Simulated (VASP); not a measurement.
# Cd3O (Im-3m) in VASP: single point with PBE

Aim: the single point of Cd3O with PBE.

All numbers are computed with VASP 6.6.1; they aren't measurements. Logs are shortened: lines on timing, memory, paths and dates and some standing lists are left out, and cuts for length are marked.

## 1. The cell of the first run

Symmetry: Im-3m, No. 229, cubic system. Conventional cell: a = 5.542 Å, b = 5.542 Å, c = 5.542 Å, α = 90.00°, β = 90.00°, γ = 90.00°. Within 3.7 Å of Cd (site symmetry 4/mmm) lie 4 Cd at 2.77 Å and 2 O at 2.77 Å. O (site symmetry m-3m) has 6 Cd at 2.77 Å within 3.7 Å.

The cell was generated, and may not be a known phase.

## 2. Single point, PBE

INCAR reads:

```
SYSTEM = Cd3O
PREC = Accurate
ENCUT = 600
EDIFF = 1E-6
ISMEAR = 0
SIGMA = 0.2
LREAL = .False.
LASPH = .True.
NELM = 120
ALGO = Normal
ISIF = 2
LWAVE = .False.
LCHARG = .True.
GGA = PE
LELF = .True.
LVHAR = .True.
NBANDS = 29
GGA_COMPAT = .False.
```

KPOINTS reads:

```
Automatic mesh
0
Gamma
  5 5 5
  0 0 0
```

POSCAR reads:

```
Cd3O
1.0
   -2.7710284642      2.7710284642      2.7710284642
    2.7710284642     -2.7710284642      2.7710284642
    2.7710284642      2.7710284642     -2.7710284642
Cd O
3 1
Direct
    0.0000000000      0.5000000000      0.5000000000
    0.5000000000      0.0000000000      0.5000000000
    0.5000000000      0.5000000000      0.0000000000
    0.0000000000      0.0000000000      0.0000000000
```

Potentials or basis: VASP PAW PBE potentials, release 64 (Cd, O).

Run with:

```sh
cat potpaw_PBE.64/Cd/POTCAR potpaw_PBE.64/O/POTCAR > POTCAR
mpirun -np 1 vasp_std > vasp.out
```

OUTCAR:

```text
SYSTEM = Cd3O
   PREC = Accurate
   ENCUT = 600
   EDIFF = 1E-6
   ISMEAR = 0
   LREAL = .False.
   LASPH = .True.
   NELM = 120
   ISIF = 2
   GGA = PE

 ion  position               nearest neighbor table
   1  0.000  0.500  0.500-   2 2.77   3 2.77   4 2.77   4 2.77   3 2.77   2 2.77
   2  0.500  0.000  0.500-   1 2.77   3 2.77   4 2.77   3 2.77   4 2.77   1 2.77
   3  0.500  0.500  0.000-   1 2.77   2 2.77   4 2.77   2 2.77   1 2.77   4 2.77
   4  0.000  0.000  0.000-   1 2.77   2 2.77   3 2.77   1 2.77   2 2.77   3 2.77

  LATTYP: Found a body centered cubic cell.
 ALAT       =     5.5420569284

  Lattice vectors:

 A1 = (  -2.7710284642,   2.7710284642,   2.7710284642)
 A2 = (   2.7710284642,  -2.7710284642,   2.7710284642)
 A3 = (   2.7710284642,   2.7710284642,  -2.7710284642)

Analysis of symmetry for initial positions (statically):
=====================================================================
 Subroutine PRICEL returns:
 Original cell was already a primitive cell.

 Routine SETGRP: Setting up the symmetry group for a
 body centered cubic supercell.

 Subroutine GETGRP returns: Found 48 space group operations
 (whereof 48 operations were pure point group operations)
 out of a pool of 48 trial point group operations.

The static configuration has the point symmetry O_h .

Analysis of symmetry for dynamics (positions and initial velocities):
=====================================================================
 Subroutine PRICEL returns:
 Original cell was already a primitive cell.

 Routine SETGRP: Setting up the symmetry group for a
 body centered cubic supercell.

 Subroutine GETGRP returns: Found 48 space group operations
 (whereof 48 operations were pure point group operations)
 out of a pool of 48 trial point group operations.

The dynamic configuration has the point symmetry O_h .

 Subroutine INISYM returns: Found 48 space group operations
 (whereof 48 operations are pure point group operations),
 and found     1 'primitive' translations

----------------------------------------------------------------------------------------

                                     Primitive cell

  volume of cell :      85.1105

  direct lattice vectors                    reciprocal lattice vectors
    -2.771028464  2.771028464  2.771028464     0.000000000  0.180438421  0.180438421
     2.771028464 -2.771028464  2.771028464     0.180438421  0.000000000  0.180438421
     2.771028464  2.771028464 -2.771028464     0.180438421  0.180438421  0.000000000

  length of vectors
     4.799562089  4.799562089  4.799562089     0.255178462  0.255178462  0.255178462

  position of ions in fractional coordinates (direct lattice)
     0.000000000  0.500000000  0.500000000
     0.500000000  0.000000000  0.500000000
     0.500000000  0.500000000  0.000000000
     0.000000000  0.000000000  0.000000000

  ion indices of the primitive-cell ions
   primitive index   ion index
                 1           1
                 2           2
                 3           3
                 4           4

----------------------------------------------------------------------------------------

 KPOINTS: Automatic mesh

Automatic generation of k-mesh.
 Grid dimensions read from file:
 generate k-points for:    5    5    5

 Generating k-lattice:

  Cartesian coordinates                     Fractional coordinates (reciprocal lattice)
     0.000000000  0.036087684  0.036087684     0.200000000  0.000000000  0.000000000
     0.036087684  0.000000000  0.036087684     0.000000000  0.200000000  0.000000000
     0.036087684  0.036087684  0.000000000     0.000000000  0.000000000  0.200000000

  Length of vectors
     0.051035692  0.051035692  0.051035692

  Shift w.r.t. Gamma in fractional coordinates (k-lattice)
     0.000000000  0.000000000  0.000000000

 Subroutine IBZKPT returns following result:
 ===========================================

 Found     10 irreducible k-points:

 Following reciprocal coordinates:
            Coordinates               Weight
  0.000000  0.000000  0.000000      1.000000
  0.200000  0.000000  0.000000     12.000000
  0.400000  0.000000  0.000000     12.000000
  0.200000  0.200000  0.000000     24.000000
  0.400000  0.200000  0.000000     24.000000
  0.200000  0.200000  0.200000      8.000000
 -0.200000  0.200000  0.200000      6.000000
 -0.400000  0.400000  0.200000     24.000000
 -0.400000 -0.400000  0.200000      8.000000
 -0.400000  0.400000  0.400000      6.000000
   k-points           NKPTS =     10   k-points in BZ     NKDIM =     10   number of bands    NBANDS=     29
   number of dos      NEDOS =    301   number of ions     NIONS =      4
   total plane-waves  NPLWV =  64000
   dimension x,y,z NGX =    40 NGY =   40 NGZ =   40
   dimension x,y,z NGXF=    80 NGYF=   80 NGZF=   80
   ions per type =               3   1
   NGX,Y,Z   is equivalent  to a cutoff of  13.86, 13.86, 13.86 a.u.
   NGXF,Y,Z  is equivalent  to a cutoff of  27.71, 27.71, 27.71 a.u.
 SYSTEM =  Cd3O
   PREC   = accura    normal or accurate (medium, high low for compatibility)
   ISTART =      0    job   : 0-new  1-cont  2-samecut
   ICHARG =      2    charge: 1-file 2-atom 10-const
   ISPIN  =      1    spin polarized calculation?
   LNONCOLLINEAR =      F non collinear calculations
   LSORBIT =      F    spin-orbit coupling
   LASPH  =      T    aspherical Exc in radial PAW
   ENCUT  =  600.0 eV  44.10 Ry    6.64 a.u.   9.59  9.59  9.59*2*pi/ulx,y,z
   NELM   =    120;   NELMIN=  2; NELMDL= -5     # of ELM steps
   EDIFF  = 0.1E-05   stopping-criterion for ELM
   LREAL  =      F    real-space projection
   EDIFFG = 0.1E-04   stopping-criterion for IOM
   NSW    =      0    number of steps for IOM
   IBRION =     -1    ionic relax: 0-MD 1-quasi-New 2-CG
   NFREE  =      0    steps in history (QN), initial steepest desc. (CG)
   ISIF   =      2    stress and relaxation
   ISYM   =      2    0-nonsym 1-usesym 2-fastsym
   POTIM  = 0.5000    time-step for ionic-motion
   TEBEG  =    0.0;   TEEND  =   0.0 temperature during run
   PSTRESS=    0.0 pullay stress
   NELECT =      42.0000    total number of electrons
   NUPDOWN=      -1.0000    fix difference up-down
   EMIN   =  10.00;   EMAX   =-10.00  energy-range for DOS
   EFERMI =   0.00;   METHOD = LEGACY
   ISMEAR =     0;   SIGMA  =   0.20  broadening in eV -4-tet -1-fermi 0-gaus
   EFERMI_NEDOS =   21; number of points for ismear=-14 and -15
   IALGO  =     38    algorithm
   IMIX   =      4    mixing-type and parameters
     AMIX     =   0.40;   BMIX     =  1.00
     AMIX_MAG =   1.60;   BMIX_MAG =  1.00
  volume/ion in A,a.u.               =      21.28       143.59
  Fermi-wavevector in a.u.,A,eV,Ry     =   1.293690  2.444720 22.771176  1.673634
  Thomas-Fermi vector in A             =   2.425320
   LORBIT       =      0    0 simple, 1 ext, 2 COOP (PROOUT), +10 PAW based schemes
   GGA     = PE    functional components
   LHFCALC =     F    Hartree Fock is set to
   AEXX    =    0.0000 exact exchange contribution
   IVDW    =     0    specifies the selected vdW correction
   LEPSILON=     F    determine dielectric tensor
   LRPA    =     F    only Hartree local field effects (RPA)
 non-spin polarized calculation
 Gauss-broadening in eV      SIGMA  =   0.20
  energy-cutoff  :      600.00
  volume of cell :       85.11
 maximum number of plane-waves:      2899
 NGX is ok and might be reduce to    40

 number of electron      41.9999978 magnetization

 Free energy of the ion-electron system (eV)
  ---------------------------------------------------
  ext. energy  EPLUGINS =         0.00000000
  ---------------------------------------------------
  free energy    TOTEN  =        -6.64647528 eV

  energy without entropy =       -6.57380985  energy(sigma->0) =       -6.61014256

 E-fermi :   1.1438     XC(G=0): -10.1355

 val. band max:        1.0988003161   @ k =   0.4000   0.2000   0.0000
 cond. band min:       1.1591823420   @ k =   0.4000   0.2000   0.0000
 fundamental gap:      0.0603820259
 Fermi energy:         1.1437955912

 k-point     1 :       0.0000    0.0000    0.0000
  band No.  band energies     occupation
      1     -14.8199      2.00000
      2      -8.4239      2.00000
      3      -8.4239      2.00000
      4      -7.9540      2.00000
      5      -7.9540      2.00000
      6      -7.9540      2.00000
[... 21 lines left out ...]
     28       8.3319      0.00000
     29       8.6093      0.00000

 k-point     2 :       0.2000    0.0000    0.0000
  band No.  band energies     occupation
      1     -14.7991      2.00000
      2      -8.3751      2.00000
      3      -8.2533      2.00000
      4      -7.8935      2.00000
      5      -7.8598      2.00000
      6      -7.8293      2.00000
[... 21 lines left out ...]
     28       8.4610      0.00000
     29       9.6393      0.00000

 k-point     3 :       0.4000    0.0000    0.0000
  band No.  band energies     occupation
      1     -14.7654      2.00000
      2      -8.3129      2.00000
      3      -7.7809      2.00000
      4      -7.7712      2.00000
      5      -7.6486      2.00000
      6      -7.5054      2.00000
[... 21 lines left out ...]
     28      10.0086      0.00000
     29      11.4849      0.00000

 k-point     4 :       0.2000    0.2000    0.0000
  band No.  band energies     occupation
      1     -14.7719      2.00000
      2      -8.2514      2.00000
      3      -8.0286      2.00000
      4      -7.7913      2.00000
      5      -7.6623      2.00000
      6      -7.6568      2.00000
[... 149 lines left out ...]
     28      10.5424      0.00000
     29      11.0846      0.00000

 k-point     9 :      -0.4000   -0.4000    0.2000
  band No.  band energies     occupation
      1     -14.7687      2.00000
      2      -8.3463      2.00000
      3      -7.8960      2.00000
      4      -7.8960      2.00000
      5      -7.7317      2.00000
      6      -7.6729      2.00000
[... 21 lines left out ...]
     28       9.9031      0.00000
     29      11.4786      0.00000

 k-point    10 :      -0.4000    0.4000    0.4000
  band No.  band energies     occupation
      1     -14.7772      2.00000
      2      -8.4713      2.00000
      3      -8.0614      2.00000
      4      -7.9269      2.00000
      5      -7.7973      2.00000
      6      -7.7329      2.00000
[... 21 lines left out ...]
     28      10.0404      0.00000
     29      10.8321      0.00000

------------------------ aborting loop because EDIFF is reached ----------------------------------------

  FORCE on cell =-STRESS in cart. coord.  units (eV):
  Direction    XX          YY          ZZ          XY          YZ          ZX
  --------------------------------------------------------------------------------------
  -------------------------------------------------------------------------------------
  Total        0.1344389      0.1344389      0.1344389     -0.0000000     -0.0000000      0.0000000
  in kB        2.5307701      2.5307701      2.5307701     -0.0000000     -0.0000000      0.0000000
  external PRESSURE =       2.5307701 kB  Pullay stress =       0.0000000 kB

 VOLUME and BASIS-vectors are now :
 -----------------------------------------------------------------------------
  energy-cutoff  :      600.00
  volume of cell :       85.11
      direct lattice vectors                 reciprocal lattice vectors
    -2.771028464  2.771028464  2.771028464     0.000000000  0.180438421  0.180438421
     2.771028464 -2.771028464  2.771028464     0.180438421  0.000000000  0.180438421
     2.771028464  2.771028464 -2.771028464     0.180438421  0.180438421  0.000000000

 POSITION                                       TOTAL-FORCE (eV/Angst)
 -----------------------------------------------------------------------------------
      2.77103      0.00000      0.00000        -0.000000     -0.000000      0.000000
      0.00000      2.77103      0.00000         0.000000     -0.000000     -0.000000
      0.00000      0.00000      2.77103         0.000000     -0.000000      0.000000
      0.00000      0.00000      0.00000        -0.000000      0.000000     -0.000000
 -----------------------------------------------------------------------------------
    total drift:                               -0.000000     -0.000000      0.000000

  FREE ENERGIE OF THE ION-ELECTRON SYSTEM (eV)
  ---------------------------------------------------
  free  energy   TOTEN  =        -6.6464752754 eV

  energy  without entropy=       -6.5738098528  energy(sigma->0) =       -6.61014256
```

It took 48 s on 1 thread of Intel Xeon (Emerald Rapids), shared host; peak memory 0.24 GiB.

What came out:

```yaml
Free_energy: -6.6465 eV
Pressure: 0.3 GPa
Band_gap_on_the_k_mesh: zero (bands 21 and 22 overlap by 2.47 eV)
```

Levels at points of the mesh, in eV from the Fermi level:
```tsv
k point	band 19	band 20	band 21	band 22	band 23	band 24
(0.00, 0.00, 0.00)	-1.75	-1.75	1.98	1.98	1.98	3.83
```

The gap in the log of VASP goes by the Fermi energy; the results here count the filled bands.